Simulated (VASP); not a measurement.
# Cd3SnO (P6/mmm) in VASP: single point with PBE

Aim: the single point of Cd3SnO with PBE.

Program: VASP 6.6.1. These are calculated values, not measurements. Logs are shortened: lines on timing, memory, paths and dates and some standing lists are left out, and cuts for length are marked.

## Step 1: The cell of the first run

It takes space group P6/mmm (No. 191, hexagonal). The conventional cell has a = 5.636 Å, b = 5.636 Å, c = 4.564 Å, α = 90.00°, β = 90.00°, γ = 120.00°. Within 3.7 Å of Cd (site symmetry mmm) lie 4 Cd at 2.82 Å and 2 O at 2.82 Å and 4 Sn at 3.63 Å. Sn (site symmetry 6/mmm) has 2 O at 2.28 Å within 3.0 Å. O (site symmetry 6/mmm) has 2 Sn at 2.28 Å and 6 Cd at 2.82 Å within 3.0 Å.

The cell was generated, and may not be a known phase.

## Step 2: Single point, PBE

File INCAR:

```
PREC = Accurate
ENCUT = 600
EDIFF = 1E-6
ISMEAR = 0
SIGMA = 0.15
LREAL = F
LASPH = T
NELM = 120
ALGO = Normal
ISIF = 2
LWAVE = F
LCHARG = T
GGA = PE
LELF = T
LVHAR = T
NBANDS = 36
GGA_COMPAT = F
```

File KPOINTS:

```
Automatic mesh
0
Gamma
  3 3 3
```

File POSCAR:

```
Cd3SnO
1.0
    5.6360656899     -0.0000000030      0.0000000000
   -2.8180328423      4.8809760663      0.0000000000
    0.0000000000      0.0000000000      4.5638369597
Cd Sn O
3 1 1
Direct
    0.5000000000      0.0000000000      0.0000000000
    0.0000000000      0.5000000000      0.0000000000
    0.5000000000      0.5000000000      0.0000000000
    0.0000000000      0.0000000000      0.5000000000
    0.0000000000      0.0000000000      0.0000000000
```

Potentials or basis: VASP PAW PBE potentials, release 64 (Cd, Sn_d, O).

Started as:

```console
> cat potpaw_PBE.64/Cd/POTCAR potpaw_PBE.64/Sn_d/POTCAR potpaw_PBE.64/O/POTCAR > POTCAR
> mpirun -np 1 vasp_std > vasp.out
```

OUTCAR:

```text
PREC = Accurate
   ENCUT = 600
   EDIFF = 1E-6
   ISMEAR = 0
   LREAL = F
   LASPH = T
   NELM = 120
   ISIF = 2
   GGA = PE

 ion  position               nearest neighbor table
   1  0.500  0.000  0.000-   3 2.82   3 2.82   2 2.82   2 2.82   5 2.82   5 2.82   4 3.63   4 3.63
                             4 3.63   4 3.63
   2  0.000  0.500  0.000-   5 2.82   5 2.82   1 2.82   1 2.82   3 2.82   3 2.82   4 3.63   4 3.63
                             4 3.63   4 3.63
   3  0.500  0.500  0.000-   1 2.82   1 2.82   5 2.82   5 2.82   2 2.82   2 2.82   4 3.63   4 3.63
                             4 3.63   4 3.63
   4  0.000  0.000  0.500-   5 2.28   5 2.28   2 3.63   2 3.63   2 3.63   2 3.63   3 3.63   3 3.63
                             3 3.63   3 3.63   1 3.63   1 3.63   1 3.63   1 3.63
   5  0.000  0.000  0.000-   4 2.28   4 2.28   2 2.82   2 2.82   3 2.82   3 2.82   1 2.82   1 2.82

  LATTYP: Found a hexagonal cell.
 ALAT       =     5.6360656899
 C/A-ratio  =     0.8097558139

  Lattice vectors:

 A1 = (   5.6360656899,  -0.0000000030,   0.0000000000)
 A2 = (  -2.8180328423,   4.8809760663,   0.0000000000)
 A3 = (   0.0000000000,   0.0000000000,   4.5638369597)

Analysis of symmetry for initial positions (statically):
=====================================================================
 Subroutine PRICEL returns:
 Original cell was already a primitive cell.

 Routine SETGRP: Setting up the symmetry group for a
 hexagonal supercell.

 Subroutine GETGRP returns: Found 24 space group operations
 (whereof 24 operations were pure point group operations)
 out of a pool of 24 trial point group operations.

The static configuration has the point symmetry D_6h.

Analysis of symmetry for dynamics (positions and initial velocities):
=====================================================================
 Subroutine PRICEL returns:
 Original cell was already a primitive cell.

 Routine SETGRP: Setting up the symmetry group for a
 hexagonal supercell.

 Subroutine GETGRP returns: Found 24 space group operations
 (whereof 24 operations were pure point group operations)
 out of a pool of 24 trial point group operations.

The dynamic configuration has the point symmetry D_6h.

 Subroutine INISYM returns: Found 24 space group operations
 (whereof 24 operations are pure point group operations),
 and found     1 'primitive' translations

----------------------------------------------------------------------------------------

                                     Primitive cell

  volume of cell :     125.5489

  direct lattice vectors                    reciprocal lattice vectors
     5.636065690 -0.000000003  0.000000000     0.177428734  0.102438527  0.000000000
    -2.818032842  4.880976066  0.000000000     0.000000000  0.204877055  0.000000000
     0.000000000  0.000000000  4.563836960     0.000000000  0.000000000  0.219113875

  length of vectors
     5.636065690  5.636065690  4.563836960     0.204877055  0.204877055  0.219113875

  position of ions in fractional coordinates (direct lattice)
     0.500000000  1.000000000  0.000000000
     0.000000000  0.500000000  0.000000000
     0.500000000  0.500000000  0.000000000
     0.000000000  0.000000000  0.500000000
     0.000000000  0.000000000  0.000000000

  ion indices of the primitive-cell ions
   primitive index   ion index
                 1           1
                 2           2
                 3           3
                 4           4
                 5           5

----------------------------------------------------------------------------------------

 KPOINTS: Automatic mesh

Automatic generation of k-mesh.
 Grid dimensions read from file:
 generate k-points for:    3    3    3

 Generating k-lattice:

  Cartesian coordinates                     Fractional coordinates (reciprocal lattice)
     0.059142911  0.034146176  0.000000000     0.333333333  0.000000000  0.000000000
     0.000000000  0.068292352  0.000000000    -0.000000000  0.333333333  0.000000000
     0.000000000  0.000000000  0.073037958     0.000000000  0.000000000  0.333333333

  Length of vectors
     0.068292352  0.068292352  0.073037958

  Shift w.r.t. Gamma in fractional coordinates (k-lattice)
     0.000000000  0.000000000  0.000000000

 Subroutine IBZKPT returns following result:
 ===========================================

 Found      6 irreducible k-points:

 Following reciprocal coordinates:
            Coordinates               Weight
  0.000000  0.000000  0.000000      1.000000
  0.333333  0.000000  0.000000      6.000000
  0.333333  0.333333  0.000000      2.000000
  0.000000  0.000000  0.333333      2.000000
  0.333333  0.000000  0.333333     12.000000
  0.333333  0.333333  0.333333      4.000000
   k-points           NKPTS =      6   k-points in BZ     NKDIM =      6   number of bands    NBANDS=     36
   number of dos      NEDOS =    301   number of ions     NIONS =      5
   total plane-waves  NPLWV =  82944
   dimension x,y,z NGX =    48 NGY =   48 NGZ =   36
   dimension x,y,z NGXF=    96 NGYF=   96 NGZF=   72
   ions per type =               3   1   1
   NGX,Y,Z   is equivalent  to a cutoff of  14.16, 14.16, 13.11 a.u.
   NGXF,Y,Z  is equivalent  to a cutoff of  28.32, 28.32, 26.23 a.u.
 SYSTEM =  unknown system
   PREC   = accura    normal or accurate (medium, high low for compatibility)
   ISTART =      0    job   : 0-new  1-cont  2-samecut
   ICHARG =      2    charge: 1-file 2-atom 10-const
   ISPIN  =      1    spin polarized calculation?
   LNONCOLLINEAR =      F non collinear calculations
   LSORBIT =      F    spin-orbit coupling
   LASPH  =      T    aspherical Exc in radial PAW
   ENCUT  =  600.0 eV  44.10 Ry    6.64 a.u.  11.26 11.26  9.12*2*pi/ulx,y,z
   NELM   =    120;   NELMIN=  2; NELMDL= -5     # of ELM steps
   EDIFF  = 0.1E-05   stopping-criterion for ELM
   LREAL  =      F    real-space projection
   EDIFFG = 0.1E-04   stopping-criterion for IOM
   NSW    =      0    number of steps for IOM
   IBRION =     -1    ionic relax: 0-MD 1-quasi-New 2-CG
   NFREE  =      0    steps in history (QN), initial steepest desc. (CG)
   ISIF   =      2    stress and relaxation
   ISYM   =      2    0-nonsym 1-usesym 2-fastsym
   POTIM  = 0.5000    time-step for ionic-motion
   TEBEG  =    0.0;   TEEND  =   0.0 temperature during run
   PSTRESS=    0.0 pullay stress
   NELECT =      56.0000    total number of electrons
   NUPDOWN=      -1.0000    fix difference up-down
   EMIN   =  10.00;   EMAX   =-10.00  energy-range for DOS
   EFERMI =   0.00;   METHOD = LEGACY
   ISMEAR =     0;   SIGMA  =   0.15  broadening in eV -4-tet -1-fermi 0-gaus
   EFERMI_NEDOS =   21; number of points for ismear=-14 and -15
   IALGO  =     38    algorithm
   IMIX   =      4    mixing-type and parameters
     AMIX     =   0.40;   BMIX     =  1.00
     AMIX_MAG =   1.60;   BMIX_MAG =  1.00
  volume/ion in A,a.u.               =      25.11       169.45
  Fermi-wavevector in a.u.,A,eV,Ry     =   1.250835  2.363735 21.287502  1.564587
  Thomas-Fermi vector in A             =   2.384810
   LORBIT       =      0    0 simple, 1 ext, 2 COOP (PROOUT), +10 PAW based schemes
   GGA     = PE    functional components
   LHFCALC =     F    Hartree Fock is set to
   AEXX    =    0.0000 exact exchange contribution
   IVDW    =     0    specifies the selected vdW correction
   LEPSILON=     F    determine dielectric tensor
   LRPA    =     F    only Hartree local field effects (RPA)
 non-spin polarized calculation
 Gauss-broadening in eV      SIGMA  =   0.15
  energy-cutoff  :      600.00
  volume of cell :      125.55
 maximum number of plane-waves:      4218
 NGX is ok and might be reduce to    48

 number of electron      56.0000007 magnetization

 Free energy of the ion-electron system (eV)
  ---------------------------------------------------
  ext. energy  EPLUGINS =         0.00000000
  ---------------------------------------------------
  free energy    TOTEN  =       -11.11852082 eV

  energy without entropy =      -11.07211619  energy(sigma->0) =      -11.09531850

 E-fermi :   2.6132     XC(G=0):  -9.5489

 val. band max:        2.5538370630   @ k =   0.3333   0.3333   0.3333
 cond. band min:       2.7067596699   @ k =   0.3333   0.0000   0.3333
 fundamental gap:      0.1529226069
 Fermi energy:         2.6131601027

 k-point     1 :       0.0000    0.0000    0.0000
  band No.  band energies     occupation
      1     -19.0245      2.00000
      2     -18.9793      2.00000
      3     -18.9793      2.00000
      4     -18.8803      2.00000
      5     -18.8803      2.00000
      6     -15.0223      2.00000
[... 28 lines left out ...]
     35       8.4373      0.00000
     36       9.3914      0.00000

 k-point     2 :       0.3333    0.0000    0.0000
  band No.  band energies     occupation
      1     -19.0238      2.00000
      2     -18.9793      2.00000
      3     -18.9789      2.00000
      4     -18.8803      2.00000
      5     -18.8802      2.00000
      6     -14.9986      2.00000
[... 28 lines left out ...]
     35       8.1016      0.00000
     36       8.6844      0.00000

 k-point     3 :       0.3333    0.3333    0.0000
  band No.  band energies     occupation
      1     -19.0234      2.00000
      2     -18.9790      2.00000
      3     -18.9790      2.00000
      4     -18.8802      2.00000
      5     -18.8802      2.00000
      6     -14.9867      2.00000
[... 28 lines left out ...]
     35       7.8299      0.00000
     36       8.8303      0.00000

 k-point     4 :       0.0000    0.0000    0.3333
  band No.  band energies     occupation
      1     -18.9791      2.00000
      2     -18.9791      2.00000
      3     -18.9150      2.00000
      4     -18.8836      2.00000
      5     -18.8836      2.00000
      6     -15.1700      2.00000
[... 28 lines left out ...]
     35       6.8131      0.00000
     36       6.8131      0.00000

 k-point     5 :       0.3333    0.0000    0.3333
  band No.  band energies     occupation
      1     -18.9791      2.00000
      2     -18.9788      2.00000
      3     -18.9147      2.00000
      4     -18.8839      2.00000
      5     -18.8837      2.00000
      6     -15.1473      2.00000
[... 28 lines left out ...]
     35       8.0437      0.00000
     36       8.7260      0.00000

 k-point     6 :       0.3333    0.3333    0.3333
  band No.  band energies     occupation
      1     -18.9789      2.00000
      2     -18.9789      2.00000
      3     -18.9145      2.00000
      4     -18.8838      2.00000
      5     -18.8838      2.00000
      6     -15.1359      2.00000
[... 28 lines left out ...]
     35       7.8717      0.00000
     36       8.8958      0.00000

------------------------ aborting loop because EDIFF is reached ----------------------------------------

  FORCE on cell =-STRESS in cart. coord.  units (eV):
  Direction    XX          YY          ZZ          XY          YZ          ZX
  --------------------------------------------------------------------------------------
  -------------------------------------------------------------------------------------
  Total        0.2032176      0.2032176      0.0285279      0.0000000     -0.0000000      0.0000000
  in kB        2.5933375      2.5933375      0.3640549      0.0000000     -0.0000000      0.0000000
  external PRESSURE =       1.8502433 kB  Pullay stress =       0.0000000 kB

 VOLUME and BASIS-vectors are now :
 -----------------------------------------------------------------------------
  energy-cutoff  :      600.00
  volume of cell :      125.55
      direct lattice vectors                 reciprocal lattice vectors
     5.636065690 -0.000000003  0.000000000     0.177428734  0.102438527  0.000000000
    -2.818032842  4.880976066  0.000000000     0.000000000  0.204877055  0.000000000
     0.000000000  0.000000000  4.563836960     0.000000000  0.000000000  0.219113875

 POSITION                                       TOTAL-FORCE (eV/Angst)
 -----------------------------------------------------------------------------------
      2.81803     -0.00000      0.00000         0.000000      0.000000      0.000000
     -1.40902      2.44049      0.00000         0.000000      0.000000      0.000000
      1.40902      2.44049      0.00000        -0.000000      0.000000      0.000000
      0.00000      0.00000      2.28192         0.000000      0.000000      0.000000
      0.00000      0.00000      0.00000         0.000000      0.000000      0.000000
 -----------------------------------------------------------------------------------
    total drift:                               -0.000000      0.000000      0.000000

  FREE ENERGIE OF THE ION-ELECTRON SYSTEM (eV)
  ---------------------------------------------------
  free  energy   TOTEN  =       -11.1185208194 eV

  energy  without entropy=      -11.0721161856  energy(sigma->0) =      -11.09531850
```

Run time: 61 s. Hardware: 1 thread of Intel Xeon (Emerald Rapids), shared host; peak memory 0.28 GiB.

Results:

- Free energy: -11.1185 eV
- Pressure: 0.2 GPa
- Band gap on the k mesh: zero (bands 28 and 29 overlap by 1.49 eV)

Levels at points of the mesh, in eV from the Fermi level:
| k point | band 25 | band 26 | band 27 | band 28 | band 29 | band 30 |
| --- | --- | --- | --- | --- | --- | --- |
| (0.00, 0.00, 0.00) | -4.21 | -3.58 | -0.78 | 0.69 | 0.69 | 0.99 |

Caveat: the k points lie up to 0.46 Å⁻¹ apart, too coarse for converged energies and pressures of a metal; spin-orbit coupling is left out, which moves the levels of the heavy elements.

The gap in the log of VASP goes by the Fermi energy; the results here count the filled bands.